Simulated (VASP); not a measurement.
# Al48O71 (a cell with a defect) in VASP: a series of runs, part 3 of 3

VASP 6.6.1.

**5. Relaxation of the atoms, PBEsol**

File INCAR:

```
SYSTEM = Al48O71
PREC = Accurate
ENCUT = 520
EDIFF = 1E-6
ISMEAR = -1
SIGMA = 0.05
LREAL = Auto
LASPH = .TRUE.
NELM = 100
ALGO = Normal
ISIF = 2
LWAVE = .FALSE.
LCHARG = .FALSE.
GGA = PS
IBRION = 2
NSW = 100
EDIFFG = -0.03
ISYM = 0
LUSENCCL = .FALSE.
```

File KPOINTS:

```
Automatic mesh
0
Gamma
  1 1 1
  0.25 0.25 0.25
```

File POSCAR:

```
Al48O71
1.0
    9.5478620000      0.0000000000      0.0000000000
   -4.7739310000      8.2686910000      0.0000000000
    0.0000000000      0.0000000000     13.0135760000
Al O
48 71
Direct
    0.3338160000      0.1660950000      0.1832050000
    0.3361220000      0.6708810000      0.1881520000
    0.8328350000      0.1699350000      0.1849050000
    0.8334960000      0.6666860000      0.1845190000
    0.1690040000      0.3343230000      0.0205580000
    0.1699030000      0.8311650000      0.0177020000
[... 111 lines left out ...]
    0.6661380000      0.4895800000      0.9158650000
    0.6667160000      0.9850860000      0.9169730000
```

Potentials or basis: VASP PAW PBE potentials, release 64 (Al, O).

Started as:

```bash
> cat potpaw_PBE.64/Al/POTCAR potpaw_PBE.64/O/POTCAR > POTCAR
> mpirun -np 1 vasp_std > vasp.out
```

OUTCAR:

```text
SYSTEM = Al48O71
   PREC = Accurate
   ENCUT = 520
   EDIFF = 1E-6
   ISMEAR = -1
   LREAL = Auto
   LASPH = .TRUE.
   NELM = 100
   ISIF = 2
   GGA = PS
   IBRION = 2
   NSW = 100
   EDIFFG = -0.03
   ISYM = 0

 ion  position               nearest neighbor table
   1  0.334  0.166  0.183-  59 1.84  49 1.86  61 1.89  65 1.96  88 1.96  53 1.99  41 2.63  23 2.80
                            24 2.81  21 2.81  11 3.22   9 3.22  10 3.22
   2  0.336  0.671  0.188-  62 1.79  50 1.85  60 1.86  89 1.96  54 2.01  66 2.01  42 2.71  23 2.78
                            24 2.83  22 2.85  12 3.16  10 3.23   9 3.24
   3  0.833  0.170  0.185-  63 1.85  57 1.86  51 1.89  90 1.95  67 1.95  55 2.03  43 2.65  22 2.71
                            23 2.78  21 2.81  11 3.19  12 3.26   9 3.27
   4  0.833  0.667  0.185-  52 1.86  58 1.86  64 1.87  56 1.93  68 1.97  91 2.00  44 2.66  24 2.77
                            21 2.80  22 2.83  11 3.19  10 3.23  12 3.25
   5  0.169  0.334  0.021-  65 1.84  54 1.85  90 1.88 116 1.97 104 1.97  80 2.00  45 2.64  41 2.77
                            42 2.79  43 2.80  22 3.20  24 3.22  21 3.23
   6  0.170  0.831  0.018-  66 1.82  53 1.85 105 1.91  91 1.92  81 1.92 117 2.00  46 2.64  42 2.77
                            41 2.80  44 2.83  23 3.22  22 3.28  21 3.30
   7  0.668  0.335  0.021-  56 1.85  67 1.86  88 1.86 106 1.97  82 2.01 118 2.02  47 2.73  43 2.79
                            44 2.79  41 2.86  22 3.20  24 3.20  23 3.22
   8  0.666  0.832  0.019-  68 1.83  55 1.86  89 1.86  83 1.96 107 1.97 119 1.97  48 2.66  42 2.78
                            44 2.79  43 2.85  24 3.21  23 3.22  21 3.22
   9  0.171  0.334  0.315-  61 1.83  50 1.88  57 1.89 100 1.91  72 2.00  76 2.02  13 2.66  20 2.76
[... 148 lines left out ...]
 118  0.666  0.490  0.916-  32 1.82  44 1.84   7 2.02  47 2.05
 119  0.667  0.985  0.917-  31 1.82  43 1.90   8 1.97  48 1.98

IMPORTANT INFORMATION: All symmetrisations will be switched off!
NOSYMM: (Re-)initialisation of all symmetry stuff for point group C_1.

----------------------------------------------------------------------------------------

                                     Primitive cell

  volume of cell :    1027.4000

  direct lattice vectors                    reciprocal lattice vectors
     9.547862000  0.000000000  0.000000000     0.104735489  0.060469063 -0.000000000
    -4.773931000  8.268691000  0.000000000     0.000000000  0.120938127  0.000000000
     0.000000000  0.000000000 13.013576000     0.000000000 -0.000000000  0.076842829

  length of vectors
     9.547862000  9.547861962 13.013576000     0.120938126  0.120938127  0.076842829

  position of ions in fractional coordinates (direct lattice)
     0.333816000  0.166095000  0.183205000
     0.336122000  0.670881000  0.188152000
     0.832835000  0.169935000  0.184905000
     0.833496000  0.666686000  0.184519000
     0.169004000  0.334323000  0.020558000
     0.169903000  0.831165000  0.017702000
[... 111 lines left out ...]
     0.666138000  0.489580000  0.915865000
     0.666716000  0.985086000  0.916973000

  ion indices of the primitive-cell ions
   primitive index   ion index
                 1           1
                 2           2
                 3           3
                 4           4
                 5           5
                 6           6
[... 101 lines left out ...]
               108         108
               109         109
   k-points           NKPTS =      6   k-points in BZ     NKDIM =      6   number of bands    NBANDS=    345
   number of dos      NEDOS =    301   number of ions     NIONS =    119
   total plane-waves  NPLWV = 508032
   dimension x,y,z NGX =    72 NGY =   72 NGZ =   98
   dimension x,y,z NGXF=   144 NGYF=  144 NGZF=  196
   ions per type =              48  71
   NGX,Y,Z   is equivalent  to a cutoff of  12.54, 12.54, 12.52 a.u.
   NGXF,Y,Z  is equivalent  to a cutoff of  25.07, 25.07, 25.04 a.u.
 SYSTEM =  Al48O71
   PREC   = accura    normal or accurate (medium, high low for compatibility)
   ISTART =      0    job   : 0-new  1-cont  2-samecut
   ICHARG =      2    charge: 1-file 2-atom 10-const
   ISPIN  =      1    spin polarized calculation?
   LNONCOLLINEAR =      F non collinear calculations
   LSORBIT =      F    spin-orbit coupling
   LASPH  =      T    aspherical Exc in radial PAW
   ENCUT  =  520.0 eV  38.22 Ry    6.18 a.u.  17.75 17.75 24.20*2*pi/ulx,y,z
   NELM   =    100;   NELMIN=  2; NELMDL= -5     # of ELM steps
   EDIFF  = 0.1E-05   stopping-criterion for ELM
   LREAL  =      T    real-space projection
   EDIFFG = -.3E-01   stopping-criterion for IOM
   NSW    =    100    number of steps for IOM
   IBRION =      2    ionic relax: 0-MD 1-quasi-New 2-CG
   NFREE  =      1    steps in history (QN), initial steepest desc. (CG)
   ISIF   =      2    stress and relaxation
   ISYM   =      0    0-nonsym 1-usesym 2-fastsym
   POTIM  = 0.5000    time-step for ionic-motion
   TEBEG  =    0.0;   TEEND  =   0.0 temperature during run
   PSTRESS=    0.0 pullay stress
   NELECT =     570.0000    total number of electrons
   NUPDOWN=      -1.0000    fix difference up-down
   EMIN   =  10.00;   EMAX   =-10.00  energy-range for DOS
   EFERMI =   0.00;   METHOD = LEGACY
   ISMEAR =    -1;   SIGMA  =   0.05  broadening in eV -4-tet -1-fermi 0-gaus
   EFERMI_NEDOS =   21; number of points for ismear=-14 and -15
   IALGO  =     38    algorithm
   IMIX   =      4    mixing-type and parameters
     AMIX     =   0.40;   BMIX     =  1.00
     AMIX_MAG =   1.60;   BMIX_MAG =  1.00
  volume/ion in A,a.u.               =       8.63        58.26
  Fermi-wavevector in a.u.,A,eV,Ry     =   1.345199  2.542058 24.620571  1.809561
  Thomas-Fermi vector in A             =   2.473131
   LORBIT       =      0    0 simple, 1 ext, 2 COOP (PROOUT), +10 PAW based schemes
   GGA     = PS    functional components
   LHFCALC =     F    Hartree Fock is set to
   AEXX    =    0.0000 exact exchange contribution
   IVDW    =     0    specifies the selected vdW correction
   LEPSILON=     F    determine dielectric tensor
   LRPA    =     F    only Hartree local field effects (RPA)
 conjugate gradient relaxation of ions
 non-spin polarized calculation
  energy-cutoff  :      520.00
  volume of cell :     1027.40
 maximum number of plane-waves:     27659
 NGX is ok and might be reduce to    72

--------------------------------------- Ionic step        1  -------------------------------------------

 number of electron     570.0000000 magnetization

 Free energy of the ion-electron system (eV)
  ---------------------------------------------------
  ext. energy  EPLUGINS =         0.00000000
  ---------------------------------------------------
  free energy    TOTEN  =      -930.36702608 eV

  energy without entropy =     -930.36702608  energy(sigma->0) =     -930.36702608

------------------------ aborting loop because EDIFF is reached ----------------------------------------

  FORCE on cell =-STRESS in cart. coord.  units (eV):
  Direction    XX          YY          ZZ          XY          YZ          ZX
  --------------------------------------------------------------------------------------
  -------------------------------------------------------------------------------------
  Total        2.6892285      5.1509132      2.3587616     -0.4647040     -0.8723156      2.2363780
  in kB        4.1937134      8.0325839      3.6783671     -0.7246820     -1.3603313      3.4875162
  external PRESSURE =       5.3015548 kB  Pullay stress =       0.0000000 kB
[... 440 lines left out ...]
  FREE ENERGIE OF THE ION-ELECTRON SYSTEM (eV)
  ---------------------------------------------------
  free  energy   TOTEN  =      -931.6714621120 eV

  energy  without entropy=     -931.6714621120  energy(sigma->0) =     -931.67146211

[... ionic steps 4 to 11 ...]

--------------------------------------- Ionic step       12  -------------------------------------------

 number of electron     569.9999863 magnetization

------------------------ aborting loop because EDIFF is reached ----------------------------------------
[... 301 lines left out ...]
--------------------------------------- Ionic step       14  -------------------------------------------

 number of electron     569.9999861 magnetization

 Free energy of the ion-electron system (eV)
  ---------------------------------------------------
  ext. energy  EPLUGINS =         0.00000000
  ---------------------------------------------------
  free energy    TOTEN  =      -931.98100940 eV

  energy without entropy =     -931.98100940  energy(sigma->0) =     -931.98100940

 E-fermi :   9.5885     XC(G=0): -11.8728

 val. band max:        8.3026284625   @ k =   0.2500   0.2500   0.2500
 cond. band min:      12.6732609484   @ k =   0.5000   0.2500   0.2500
 fundamental gap:      4.3706324860
 Fermi energy:         9.5884868844

 k-point     1 :       0.2500    0.2500    0.2500
  band No.  band energies     occupation
      1     -12.9887      2.00000
      2     -12.7678      2.00000
      3     -12.7232      2.00000
      4     -12.6940      2.00000
      5     -12.5130      2.00000
      6     -12.4854      2.00000
[... 1789 lines left out ...]
    296      15.0990      0.00000
    297      15.1031      0.00000
 [bands above 297 left out]

------------------------ aborting loop because EDIFF is reached ----------------------------------------

  FORCE on cell =-STRESS in cart. coord.  units (eV):
  Direction    XX          YY          ZZ          XY          YZ          ZX
  --------------------------------------------------------------------------------------
  -------------------------------------------------------------------------------------
  Total       -1.5313340     -0.2212463     -0.7309674      1.1309412     -0.4454277      0.8121283
  in kB       -2.3880365     -0.3450223     -1.1399060      1.7636445     -0.6946215      1.2664722
  external PRESSURE =      -1.2909883 kB  Pullay stress =       0.0000000 kB
[... 134 lines left out ...]
  FREE ENERGIE OF THE ION-ELECTRON SYSTEM (eV)
  ---------------------------------------------------
  free  energy   TOTEN  =      -931.9810093983 eV

  energy  without entropy=     -931.9810093983  energy(sigma->0) =     -931.98100940

 reached required accuracy - stopping structural energy minimisation
```

Wall time 73 min (1 × NVIDIA H100 80GB with 1 thread of AMD EPYC 7R13 (Zen 3), shared host); peak memory 2.7 GiB.

What came out:

```
Free energy                  : -931.9810 eV
Energy gained by relaxing    : 13.6 meV/atom
Ionic steps                  : 14
Pressure after relaxing      : -0.1 GPa
Largest force after relaxing : 0.029 eV/Å
Band gap on the k mesh       : 4.37 eV
```

Forces on the atoms (eV/Å):
```
Al  -0.001  0.004 -0.001
Al  -0.006  0.004 -0.006
Al  -0.002 -0.011  0.007
Al   0.002  0.003 -0.011
Al   0.000  0.010  0.000
Al  -0.002 -0.005 -0.006
Al  -0.011  0.003  0.005
Al   0.000 -0.002 -0.012
Al  -0.001 -0.004  0.004
Al   0.004  0.003  0.006
Al  -0.004 -0.006  0.011
Al   0.001 -0.011  0.003
Al  -0.001 -0.008 -0.007
Al   0.013  0.005  0.010
Al  -0.008 -0.001  0.017
Al  -0.005  0.001  0.005
Al  -0.003  0.010  0.011
Al   0.001  0.001  0.007
Al   0.007 -0.012  0.018
Al   0.001  0.003  0.000
Al   0.002  0.002 -0.001
Al   0.002  0.005  0.003
Al   0.006 -0.011  0.007
Al  -0.011  0.010 -0.002
Al   0.002  0.005 -0.003
Al   0.003  0.013  0.013
Al   0.001 -0.008  0.016
Al  -0.003  0.012 -0.002
Al   0.008 -0.001 -0.010
Al   0.001  0.000 -0.018
Al   0.005 -0.014 -0.011
Al   0.007  0.003 -0.008
Al  -0.004 -0.003 -0.002
Al   0.005  0.014 -0.006
Al   0.001 -0.009  0.003
Al   0.007  0.013 -0.004
Al  -0.015 -0.005  0.012
Al   0.011  0.010 -0.004
Al   0.000 -0.003  0.008
Al   0.000  0.021  0.015
Al  -0.005 -0.002 -0.005
Al   0.006 -0.009 -0.023
Al   0.003 -0.005 -0.004
Al  -0.007  0.010 -0.003
Al  -0.002  0.011 -0.001
Al   0.006  0.000 -0.003
Al   0.005  0.007 -0.003
Al  -0.011 -0.005 -0.011
O    0.003  0.001 -0.002
O   -0.009  0.000 -0.009
O    0.006  0.010 -0.001
O   -0.003 -0.008  0.009
O   -0.004 -0.009  0.003
O    0.013 -0.010 -0.007
O   -0.010  0.005  0.003
O    0.002 -0.006  0.006
O   -0.008 -0.003 -0.003
O   -0.009 -0.010 -0.003
O   -0.002 -0.006  0.005
O   -0.004 -0.002  0.008
O    0.004 -0.004 -0.005
O   -0.018  0.002 -0.004
O   -0.005 -0.011  0.013
O   -0.003  0.002 -0.007
O    0.000 -0.008  0.016
O   -0.008 -0.010  0.001
O   -0.006 -0.008  0.009
O   -0.005 -0.005  0.002
O   -0.008  0.008 -0.006
O    0.012 -0.016 -0.021
O   -0.008  0.001  0.013
O    0.006  0.000 -0.009
O   -0.007 -0.017 -0.008
O   -0.010  0.018  0.006
O    0.009  0.006 -0.016
O   -0.013  0.006  0.004
O   -0.006  0.001 -0.007
O    0.003  0.002 -0.004
O    0.004 -0.008 -0.005
O   -0.006  0.006  0.001
O    0.000 -0.007 -0.004
O   -0.011  0.012  0.006
O   -0.011  0.004  0.002
O   -0.008  0.005 -0.002
O    0.001  0.003 -0.001
O    0.006  0.010  0.004
O    0.002 -0.008 -0.008
O   -0.005 -0.006 -0.004
O    0.003  0.004  0.002
O   -0.005  0.005  0.006
O   -0.004 -0.004  0.012
O    0.009 -0.002 -0.010
O    0.009  0.001 -0.017
O    0.004 -0.001  0.008
O    0.004  0.002  0.006
O   -0.002  0.002  0.003
O    0.008 -0.006 -0.003
O   -0.007  0.005  0.001
O    0.001  0.008 -0.016
O    0.005  0.002  0.004
O    0.005  0.008 -0.002
O    0.001 -0.002 -0.007
O    0.007  0.008 -0.017
O    0.007  0.003 -0.004
O   -0.001  0.016  0.002
O    0.000 -0.006  0.006
O   -0.002  0.002 -0.011
O    0.006  0.005  0.006
O    0.007 -0.011  0.005
O    0.005  0.011  0.001
O    0.006 -0.010  0.011
O    0.003  0.003  0.003
O   -0.001  0.002  0.009
O    0.020  0.000  0.012
O    0.012 -0.020 -0.014
O   -0.010 -0.004  0.005
O    0.003 -0.002  0.004
O    0.007 -0.012  0.005
O    0.005  0.006  0.006
```

Stress tensor (GPa, compression positive):
```
-0.24  0.18  0.13
 0.18 -0.03 -0.07
 0.13 -0.07 -0.11
```

The path:
| step | energy change (eV) | largest force (eV/Å) | pressure (GPa) |
| --- | --- | --- | --- |
| 1 | 0.0000 | 1.9764 | 0.53 |
| 2 | -0.9539 | 1.6068 | 0.11 |
| 3 | -1.3044 | 0.6893 | 0.04 |
| 4 | -1.5129 | 0.3358 | -0.06 |
| 5 | -1.5167 | 0.3353 | -0.06 |
| 6 | -1.5801 | 0.1794 | -0.10 |
| 7 | -1.5802 | 0.1833 | -0.10 |
| 8 | -1.6009 | 0.0934 | -0.11 |
| 9 | -1.6010 | 0.0936 | -0.11 |
| 10 | -1.6088 | 0.0796 | -0.12 |
| 11 | -1.6089 | 0.0796 | -0.12 |
| 12 | -1.6125 | 0.0349 | -0.13 |
| 13 | -1.6126 | 0.0422 | -0.13 |
| 14 | -1.6140 | 0.0295 | -0.13 |

Caveat: the PAW data sets were made with another functional, which shifts forces and pressure a little.
